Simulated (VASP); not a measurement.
# InSb: single point with PBEsol

Crystal: InSb.

```
In Sb
1.0
     0.00000    3.23910    3.19051
     3.23910    0.00000    3.19051
     3.23910    3.23910    0.00000
In Sb
1 1
Direct
  0.00000 0.00000 0.00000
  0.75000 0.75000 0.75000
```

This cell differs from its parent crystal: strain +0.000 along x and y, -0.015 along z.

| Quantity | Value |
| --- | --- |
| Program | VASP 6.6.1 |
| Task | single point |
| Functional | PBEsol |
| Potentials or basis | VASP PAW PBE potentials, release 64 (In_d, Sb) |
| Cutoff | 520 eV |
| k mesh | 12 × 12 × 12 |
| Occupations | gaussian, width 0.15 eV |
| Spin | no spin polarisation |
| Dipole correction | no |
| Further INCAR settings | ALGO = Normal; EDIFF = 1e-07; NBANDS = 16 |

```yaml
Pressure: 1.6 GPa
Band_gap_on_the_k_mesh: 0.07 eV
```

Stress tensor (GPa, compression positive):
```
1.46 0.00 0.00
0.00 1.46 0.00
0.00 0.00 1.86
```

Levels at points of the mesh, in eV from the valence-band top:
| k point | band 5 | band 6 | band 7 | band 8 | band 9 | band 10 | band 11 | band 12 | band 13 | band 14 |
| --- | --- | --- | --- | --- | --- | --- | --- | --- | --- | --- |
| (0.00, 0.00, 0.00) | -14.46 | -10.82 | -0.15 | 0.00 | 0.00 | 0.07 | 2.93 | 2.97 | 2.97 | 5.60 |
| (0.50, 0.00, 0.00) | -14.46 | -9.41 | -5.71 | -1.06 | -0.96 | 0.52 | 3.76 | 3.85 | 5.97 | 8.28 |
| (0.50, 0.50, 0.00) | -14.45 | -8.75 | -5.95 | -2.36 | -2.36 | 1.20 | 1.20 | 8.25 | 8.25 | 8.90 |
| (0.50, 0.00, 0.50) | -14.45 | -8.79 | -6.02 | -2.28 | -2.27 | 1.28 | 1.32 | 8.20 | 8.26 | 8.81 |

It took 3.4 min on 1 thread of Intel(R) Xeon(R) Platinum 8375C CPU @ 2.90GHz (Ice Lake), on a shared host, peak memory 0.33 GiB.

Caveat: the cell differs from its parent crystal (strain +0.000 along x and y, -0.015 along z); the smearing spreads over this small gap; semilocal functionals underestimate gaps, and a narrow one can read as zero; the PAW data sets were made with another functional, which shifts forces and pressure a little; spin-orbit coupling is left out, which moves the levels of the heavy elements. A k mesh can miss the band edges.
